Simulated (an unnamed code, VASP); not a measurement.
One calculation of N, two programs

INCAR

```
SYSTEM = N
ALGO = Normal
EDIFF = 1E-6
ENCUT = 520
GGA = PS
ISIF = 2
ISMEAR = 0
ISPIN = 2
LASPH = .TRUE.
LCHARG = .FALSE.
LORBIT = 11
LREAL = .FALSE.
LWAVE = .FALSE.
MAGMOM = 3.24 3.24 3.24 3.24
NBANDS = 22
NELM = 150
PREC = Accurate
SIGMA = 0.05
```

Contents of KPOINTS:

```
k-points
0
G
  4 4 4
  0 0 0
```

POSCAR

```
N
1.0
    5.8493571874      0.0000000000     -0.0292467859
    0.0000000000      5.8493571874      0.0000000000
   -0.0292467859      0.0000000000      5.8493571874
N
4
Direct
    0.0000638858      0.0000638858      0.0000638858
    0.4999361142      0.9999361142      0.5000638858
    0.5000638858      0.4999361142      0.9999361142
    0.9999361142      0.5000638858      0.4999361142
```

Input for the unnamed code:

```yaml
crystal:
  lattice:
    - [5.8493571874, 0.0, -0.0292467859]
    - [0.0, 5.8493571874, 0.0]
    - [-0.0292467859, 0.0, 5.8493571874]
  atoms:
    - { symbol: "N", position: [6.38858e-05, 6.38858e-05, 6.38858e-05], spin: 3.24 }
    - { symbol: "N", position: [0.4999361142, 0.9999361142, 0.5000638858], spin: 3.24 }
    - { symbol: "N", position: [0.5000638858, 0.4999361142, 0.9999361142], spin: 3.24 }
    - { symbol: "N", position: [0.9999361142, 0.5000638858, 0.4999361142], spin: 3.24 }
basis:
  ecutwfc: 420
kpoints:
  mp_grid: { grid: [4, 4, 4] }
hamiltonian:
  xc: pbesol
scf:
  occupations: { method: gaussian, width: 0.05 }
output:
  forces: true
  stress: true
  eigenvalues: true
  populations: true
  write_density: true
  write_potential: true
  elf: true
  volumetric_format: npy
magnetization:
  spin_polarized: true
```

Change from the starting cell: strain -0.0100 x Voigt [0, 0, 0, 0, 1, 0], atoms carried along.

Alike in both runs: task single point; functional PBEsol; k mesh 4 × 4 × 4; occupations gaussian, width 0.05 eV; collinear spin.

```csv
,VASP,unnamed code
version,VASP 6.6.1,unnamed code
potentials or method,"VASP PAW PBE potentials, release 64 (N)","scalar-relativistic, plane waves, PAW"
plane-wave cutoff (eV),520,420
valence electrons in the cell,20,20
```

|  | VASP | unnamed code | unnamed code less VASP |
| --- | --- | --- | --- |
| gap on the k mesh at the Fermi level (eV) | 3.33 | 3.33 | -0.001 |
| least direct gap on the mesh (eV) | 3.39 | 3.39 | -0.001 |
| pressure (GPa) | 0.0 | 0.0 | +0.05 |
| net moment per atom (μB) | 3.00 | 3.00 | 0.000 |
| size of the moment on the site where the two differ most (μB) | 1.94 | 2.94 | +1.001 |

VASP's potentials were made for PBE, not for PBEsol. Site moments also hang on the region over which each program counts them. The unnamed code's warnings: xc potential rough in thin density.

Time and hardware:

|  | unnamed code | VASP |
| --- | --- | --- |
| wall time | 22 s | not given |
| run on | 1 thread | 1 core |
| processor | Arm Neoverse V2 | Intel Xeon 6975P-C (Granite Rapids) |
| launch command | `dft run input.yaml --threads 1 --pin off --max-ram 2560MiB --backend cpu --events-out ev --progress --plain --runs-dir out` | `mpirun -np 1 vasp_std > vasp.out` |

Each run was timed once on a host shared with other jobs, which can slow it. A time includes anything else that the run computed. The unnamed code was a development build. These times show the scale of the cost.
